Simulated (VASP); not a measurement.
# HCl (I4/mmm) in VASP: notebook, part 2 of 2

VASP 6.6.1.

## Step 5: Single point, LDA (strain +0.025 along x and y, -0.050 along z)

File INCAR:

```
PREC = Accurate
ENCUT = 520
EDIFF = 1E-7
ISMEAR = 0
SIGMA = 0.15
LREAL = F
LASPH = T
NELM = 100
ALGO = Normal
ISIF = 2
LWAVE = F
LCHARG = F
NBANDS = 11
```

File KPOINTS:

```
Automatic mesh
0
Gamma
  16 16 16
```

File POSCAR:

```
HCl
1.0
    0.0000000000      2.8059375000      2.6006250000
    2.8059375000      0.0000000000      2.6006250000
    2.8059375000      2.8059375000      0.0000000000
H Cl
1 1
Direct
    0.0000000000      0.0000000000      0.0000000000
    0.5000000000      0.5000000000      0.5000000000
```

Potentials or basis: VASP PAW LDA potentials, release 64 (H, Cl).

On the command line:

```sh
$ cat potpaw_LDA.64/H/POTCAR potpaw_LDA.64/Cl/POTCAR > POTCAR
$ mpirun -np 1 vasp_std > vasp.out
```

OUTCAR:

```text
PREC = Accurate
   ENCUT = 520
   EDIFF = 1E-7
   ISMEAR = 0
   LREAL = F
   LASPH = T
   NELM = 100
   ISIF = 2

 ion  position               nearest neighbor table
   1  0.000  0.000  0.000-
   2  0.500  0.500  0.500-

  LATTYP: Found a body centered tetragonal cell.
 ALAT       =     3.9681948677
 C/A-ratio  =     1.3107345212

  Lattice vectors:

 A1 = (   0.0000000000,  -2.8059375000,  -2.6006250000)
 A2 = (   0.0000000000,   2.8059375000,  -2.6006250000)
 A3 = (   2.8059375000,   0.0000000000,   2.6006250000)

Analysis of symmetry for initial positions (statically):
=====================================================================
 Subroutine PRICEL returns:
 Original cell was already a primitive cell.

 Routine SETGRP: Setting up the symmetry group for a
 body centered tetragonal supercell.

 Subroutine GETGRP returns: Found 16 space group operations
 (whereof 16 operations were pure point group operations)
 out of a pool of 16 trial point group operations.

[... 168 lines left out ...]

 k-point     1 :       0.0000    0.0000    0.0000
  band No.  band energies     occupation
      1     -15.3527      2.00000
      2      -2.5149      1.99138
      3      -2.4591      1.96434
      4      -2.3427      1.68404
      5      -2.3427      1.68404
      6       8.7518      0.00000
      7       9.9292      0.00000
      8       9.9292      0.00000
      9      10.4847      0.00000
     10      11.9990      0.00000
     11      13.2880      0.00000
[... 309 lines left out ...]
 k-point    24 :      -0.0625    0.0625    0.0000
  band No.  band energies     occupation
      1     -15.3187      2.00000
      2      -3.1755      2.00000
      3      -2.5719      1.99844
      4      -2.3557      1.73956
      5      -1.6570      0.00000
      6       8.3786      0.00000
      7       9.5504      0.00000
      8      10.0593      0.00000
      9      10.6044      0.00000
     10      11.0589      0.00000
     11      13.1215      0.00000

 [... further k-points ...]

------------------------ aborting loop because EDIFF is reached ----------------------------------------

  FORCE on cell =-STRESS in cart. coord.  units (eV):
  Direction    XX          YY          ZZ          XY          YZ          ZX
  --------------------------------------------------------------------------------------
  -------------------------------------------------------------------------------------
  Total       -2.4051409     -2.4051409     -3.9582172      0.0000000     -0.0000000      0.0000000
  in kB      -94.0995180    -94.0995180   -154.8625797      0.0000000     -0.0000000      0.0000000
  external PRESSURE =    -114.3538719 kB  Pullay stress =       0.0000000 kB

 VOLUME and BASIS-vectors are now :
 -----------------------------------------------------------------------------
  energy-cutoff  :      520.00
  volume of cell :       40.95
      direct lattice vectors                 reciprocal lattice vectors
     0.000000000  2.805937500  2.600625000    -0.178193563  0.178193563  0.192261476
     2.805937500  0.000000000  2.600625000     0.178193563 -0.178193563  0.192261476
     2.805937500  2.805937500  0.000000000     0.178193563  0.178193563 -0.192261476

 POSITION                                       TOTAL-FORCE (eV/Angst)
 -----------------------------------------------------------------------------------
      0.00000      0.00000      0.00000        -0.000000      0.000000      0.000000
      2.80594      2.80594      2.60062         0.000000     -0.000000      0.000000
 -----------------------------------------------------------------------------------
    total drift:                                0.000000      0.000000      0.000000

  FREE ENERGIE OF THE ION-ELECTRON SYSTEM (eV)
  ---------------------------------------------------
  free  energy   TOTEN  =        -3.5409206929 eV

  energy  without entropy=       -3.5383459140  energy(sigma->0) =       -3.53963330
```

Wall time 55 s (1 thread of Intel Xeon 6975P-C (Granite Rapids), shared host); peak memory 0.25 GiB.

What came out:

```
Free energy            : -3.5409 eV
Pressure               : -11.4 GPa
Band gap on the k mesh : zero (bands 4 and 5 overlap by 0.13 eV)
```

Caveat: the cell differs from its parent crystal (strain +0.025 along x and y, -0.050 along z); the stress differs along the axes, from -15 to -9 GPa; the nearest neighbours stand farther apart than a usual bond; semilocal functionals underestimate gaps, and a narrow one can read as zero.

## Step 6: Single point, LDA (strain +0.025 along x and y, -0.025 along z)

File INCAR:

```
  PREC = Accurate
  ENCUT = 520
  EDIFF = 1E-6
  ISMEAR = 0
  SIGMA = 0.15
  LREAL = False
  LASPH = True
  NELM = 80
  ALGO = Normal
  ISIF = 2
  LWAVE = False
  LCHARG = False
  GGA = CA
  NBANDS = 11
```

KPOINTS is that of step 5.

File POSCAR:

```
HCl
1.0
    0.0000000000      2.8059375000      2.6690625000
    2.8059375000      0.0000000000      2.6690625000
    2.8059375000      2.8059375000      0.0000000000
H Cl
1 1
Direct
    0.0000000000      0.0000000000      0.0000000000
    0.5000000000      0.5000000000      0.5000000000
```

Potentials or basis: VASP PAW LDA potentials, release 64 (H, Cl).

On the command line:

```sh
$ cat potpaw_LDA.64/H/POTCAR potpaw_LDA.64/Cl/POTCAR > POTCAR
$ mpirun -np 1 vasp_std > vasp.out
```

Wall time 64 s (1 thread of Intel Xeon 6975P-C (Granite Rapids), shared host); peak memory 0.25 GiB.

The run converged. Its results:

```
Free energy            : -3.4431 eV
Pressure               : -11.2 GPa
Band gap on the k mesh : zero (bands 4 and 5 overlap by 0.08 eV)
```

Stress tensor (GPa, compression positive):
```
 -9.91   0.00   0.00
  0.00  -9.91   0.00
  0.00   0.00 -13.73
```

Levels at points of the mesh, in eV from the Fermi level:
```tsv
k point	band 1	band 2	band 3	band 4	band 5	band 6	band 7	band 8	band 9
(0.00, 0.00, 0.00)	-13.05	-0.25	-0.23	-0.13	-0.13	10.93	12.18	12.18	12.55
(0.50, 0.00, 0.00)	-12.68	-3.06	-0.36	-0.31	2.25	7.59	10.70	11.13	13.73
(0.50, 0.50, 0.00)	-12.55	-1.88	-0.84	-0.84	-0.21	9.02	11.98	14.24	14.24
(0.50, 0.00, 0.50)	-12.60	-1.85	-0.87	-0.64	-0.17	9.24	11.43	14.27	14.59
```

Caveat: the cell differs from its parent crystal (strain +0.025 along x and y, -0.025 along z); the cell stands under tension; the nearest neighbours stand farther apart than a usual bond; semilocal functionals underestimate gaps, and a narrow one can read as zero.

## Step 7: The runs side by side

```tsv
cell	gap on the mesh (eV)	pressure (GPa)
a = 3.876, b = 3.876, c = 3.678 Å, angles 61.7, 61.7, 56.6°, 2 atoms	none	-11.8
a = 3.776, b = 3.776, c = 3.871 Å, angles 59.2, 59.2, 61.7°, 2 atoms	none	-11.8
a = 3.922, b = 3.922, c = 3.775 Å, angles 61.2, 61.2, 57.5°, 2 atoms	none	-11.4
a = 3.826, b = 3.826, c = 3.968 Å, angles 58.8, 58.8, 62.5°, 2 atoms	none	-11.4
a = 3.873, b = 3.873, c = 3.968 Å, angles 59.2, 59.2, 61.6°, 2 atoms	none	-11.2
```

Alike in all rows: task single point; level LDA; potentials or basis VASP PAW LDA potentials, release 64 (H, Cl); no spin polarisation; k mesh 16 × 16 × 16; cutoff (eV) 520; smearing gaussian 0.15 eV.

Caveats: the nearest neighbours stand farther apart than a usual bond; semilocal functionals underestimate gaps, and a narrow one can read as zero; the cell stands under tension (at least some runs); the stress differs along the axes, from -14 to -7 GPa (at least some runs); the stress differs along the axes, from -13 to -8 GPa (at least some runs); the stress differs along the axes, from -15 to -9 GPa (at least some runs).

Absolute energies hang on the potentials; compare differences alone.
